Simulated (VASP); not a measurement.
Input of a VASP 6.6.1 run:

Contents of POSCAR:

```
B33N32
1.0
    7.2115910000      0.0000000000      0.0000000000
    0.0000000000      7.2115910000      0.0000000000
    0.0000000000      0.0000000000      7.2115910000
B N
33 32
Direct
    0.9994440000      0.9998620000      0.0004710000
    0.9997940000      0.0002050000      0.5016780000
    0.9994140000      0.4998410000      0.0002550000
    0.9998280000      0.5002400000      0.5026460000
    0.4994240000      0.9998220000      0.0002590000
    0.4998320000      0.0002320000      0.5026490000
    0.4995350000      0.4999430000      0.9963040000
    0.4202680000      0.4206880000      0.4608150000
    0.2459300000      0.2463430000      0.9979290000
    0.2353680000      0.2357590000      0.5009100000
    0.2503350000      0.7490830000      0.9993690000
    0.2482310000      0.7520610000      0.5077160000
    0.7486760000      0.2507480000      0.9993690000
    0.7516430000      0.2486430000      0.5077220000
    0.7528490000      0.7532670000      0.9984620000
    0.7644520000      0.7648630000      0.5016300000
    0.2466740000      0.9969680000      0.2488880000
    0.2490780000      0.9982640000      0.7531610000
    0.2404460000      0.4905240000      0.2381990000
    0.2445050000      0.5002650000      0.7544440000
    0.7520770000      0.0027040000      0.2492290000
    0.7502410000      0.0021590000      0.7533460000
    0.7573660000      0.5084450000      0.2394490000
    0.7551310000      0.5000510000      0.7548590000
    0.9965630000      0.2470750000      0.2488920000
    0.9978590000      0.2494930000      0.7531540000
    0.0022980000      0.7524940000      0.2492270000
    0.0017460000      0.7506550000      0.7533450000
    0.4901360000      0.2408670000      0.2382070000
    0.4998480000      0.2449190000      0.7544440000
    0.5079980000      0.7577360000      0.2394730000
    0.4996400000      0.7555350000      0.7548560000
    0.5799030000      0.5802890000      0.4625210000
    0.1235980000      0.1240080000      0.1261450000
    0.1209040000      0.1213090000      0.6285060000
    0.1265180000      0.6249780000      0.1267300000
    0.1250120000      0.6247360000      0.6266380000
    0.6245750000      0.1269230000      0.1267290000
    0.6243180000      0.1254210000      0.6266440000
    0.6260650000      0.6264670000      0.1224540000
    0.6378020000      0.6382040000      0.6359890000
    0.3732300000      0.3736330000      0.1223920000
    0.3624510000      0.3628830000      0.6346800000
    0.3751390000      0.8735440000      0.1268200000
    0.3758450000      0.8756690000      0.6268330000
    0.8731320000      0.3755510000      0.1268310000
    0.8752630000      0.3762570000      0.6268400000
    0.8759370000      0.8763450000      0.1264430000
    0.8793280000      0.8797410000      0.6291270000
    0.3730570000      0.1232710000      0.3751190000
    0.3743140000      0.1230360000      0.8776820000
    0.3826190000      0.6189800000      0.3859900000
    0.3758970000      0.6245010000      0.8742080000
    0.8731250000      0.1271320000      0.3770790000
    0.8740520000      0.1262970000      0.8774820000
    0.8770080000      0.6273450000      0.3756800000
    0.8774010000      0.6260710000      0.8778280000
    0.1228710000      0.3734610000      0.3751330000
    0.1226230000      0.3747270000      0.8776910000
    0.1267250000      0.8735300000      0.3770760000
    0.1258810000      0.8744620000      0.8774840000
    0.6185510000      0.3830020000      0.3860350000
    0.6240870000      0.3763050000      0.8742120000
    0.6269370000      0.8774130000      0.3756880000
    0.6256600000      0.8778130000      0.8778300000
```

The input INCAR.step1:

```
ALGO     = Normal         # electronic algorithm
EDIFF    = 1E-4           # SCF threshold, eV
ENCUT    = 520            # plane-wave cutoff, eV
GGA      = PE             # functional
ISMEAR   = -1             # smearing method
ISYM     = 0            
LASPH    = T              # aspherical terms in the spheres
LCHARG   = F              # write CHGCAR
LREAL    = Auto         
LWAVE    = T              # write WAVECAR
NBANDS   = 168            # bands
NELECT   = 256.0        
NELM     = 80             # most SCF steps
PREC     = Accurate       # precision mode
SIGMA    = 0.05           # smearing width, eV
```

INCAR.step2

```
ALGO     = Normal         # electronic algorithm
EDIFF    = 1E-6           # SCF threshold, eV
ENCUT    = 520            # plane-wave cutoff, eV
ISIF     = 2              # what is computed and relaxed
ISMEAR   = -1             # smearing method
ISTART   = 1            
ISYM     = 0            
LASPH    = T              # aspherical terms in the spheres
LCHARG   = T              # write CHGCAR
LELF     = T              # ELF
LMIXTAU  = T            
LREAL    = Auto         
LVHAR    = T            
LWAVE    = F              # write WAVECAR
METAGGA  = R2SCAN         # meta-GGA
NBANDS   = 168            # bands
NELECT   = 256.0        
NELM     = 80             # most SCF steps
PREC     = Accurate       # precision mode
SIGMA    = 0.05           # smearing width, eV
```

File KPOINTS:

```
Automatic mesh
0
Gamma
  1 1 1
  0.25 0.25 0.25
```

Potentials or basis: VASP PAW PBE potentials, release 64 (B, N).

Run with:

```console
$ cat potpaw_PBE.64/B/POTCAR potpaw_PBE.64/N/POTCAR > POTCAR
$ cp INCAR.step1 INCAR
$ mpirun -np 1 vasp_std > vasp.out
$ cp INCAR.step2 INCAR
$ mpirun -np 1 vasp_std > vasp.out
```

Problem. Estimate the largest force.

Solution. 0.504 eV/Å.

Forces on the atoms (eV/Å):
```
B    0.058  0.057  0.064
B    0.038  0.038  0.185
B    0.051  0.073  0.012
B    0.037  0.046  0.071
B    0.074  0.052  0.011
B    0.045  0.038  0.070
B    0.053  0.053 -0.024
B    0.109  0.110  0.362
B    0.055  0.054  0.030
B   -0.067 -0.065  0.191
B    0.062  0.090  0.051
B   -0.039  0.111  0.122
B    0.089  0.061  0.052
B    0.112 -0.040  0.122
B    0.077  0.075  0.022
B    0.143  0.143  0.197
B    0.065  0.042  0.093
B    0.041  0.050  0.070
B   -0.095  0.024 -0.098
B    0.041  0.064  0.051
B    0.093  0.068  0.094
B    0.088  0.039  0.069
B    0.235  0.060 -0.142
B    0.066  0.031  0.062
B    0.042  0.066  0.094
B    0.050  0.040  0.071
B    0.069  0.091  0.094
B    0.038  0.088  0.069
B    0.023 -0.097 -0.098
B    0.064  0.042  0.050
B    0.064  0.238 -0.143
B    0.031  0.067  0.061
B   -0.086 -0.087  0.452
N   -0.049 -0.049 -0.052
N   -0.005 -0.005 -0.180
N   -0.010 -0.112  0.006
N   -0.023 -0.069 -0.065
N   -0.112 -0.009  0.006
N   -0.069 -0.023 -0.065
N   -0.031 -0.029  0.076
N   -0.126 -0.126 -0.472
N   -0.016 -0.015  0.017
N    0.078  0.074 -0.381
N   -0.007 -0.099 -0.014
N   -0.055 -0.079 -0.083
N   -0.097 -0.007 -0.016
N   -0.079 -0.055 -0.085
N   -0.060 -0.059 -0.067
N   -0.115 -0.116 -0.271
N    0.005 -0.015 -0.074
N   -0.057 -0.047 -0.071
N    0.154 -0.238  0.163
N   -0.070 -0.078 -0.039
N   -0.059 -0.049 -0.111
N   -0.072 -0.047 -0.070
N   -0.101 -0.117 -0.129
N   -0.065 -0.093 -0.032
N   -0.016  0.004 -0.077
N   -0.047 -0.056 -0.073
N   -0.050 -0.058 -0.112
N   -0.047 -0.072 -0.070
N   -0.236  0.157  0.156
N   -0.077 -0.070 -0.041
N   -0.118 -0.101 -0.131
N   -0.094 -0.066 -0.032
```

Caveat: the cell carries a net charge on a neutralising background, which shifts energy and pressure; the PAW data sets were made with another functional, which shifts forces and pressure a little.

The r2SCAN single point behind this (65 atoms in its input) took 29 min on one MPI rank of Intel Xeon Platinum 8488C (Sapphire Rapids). The host was shared, so the time is rough.
